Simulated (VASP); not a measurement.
Runs of VASP 6.6.1 on Li2ClF. The structure is that of space group P4/mmm (No. 123), or close to it. The cells are those of the table. 

```csv
level,cell,smearing,gap on the mesh (eV)
r2SCAN,"a = 3.300, b = 3.343, c = 4.601 Å, 4 atoms",gaussian 0.01 eV,7.22
PBE,"a = 3.479, b = 3.479, c = 4.502 Å, 4 atoms",fermi-dirac 0.02 eV,6.58
PBE,"a = 3.300, b = 3.343, c = 4.601 Å, 4 atoms",fermi-dirac 0.02 eV,6.52
r2SCAN,"a = 3.479, b = 3.479, c = 4.502 Å, 4 atoms",gaussian 0.01 eV,(a)
```

Alike in all rows: task single point; potentials or basis VASP PAW PBE potentials, release 64 (F, Li_sv, Cl); no spin polarisation; k mesh 8 × 8 × 6; cutoff (eV) 520.

Question: Fill in the values left out.

Answer: (a) 7.33.

A k mesh can miss the band edges.

Cost: 4 timed runs behind this (inputs of 4 atoms) needed 60 s to 5.7 min of wall time each, on one MPI rank of Intel Xeon Platinum 8259CL (Skylake/Cascade Lake). The hosts were shared with other jobs, which can slow a run.
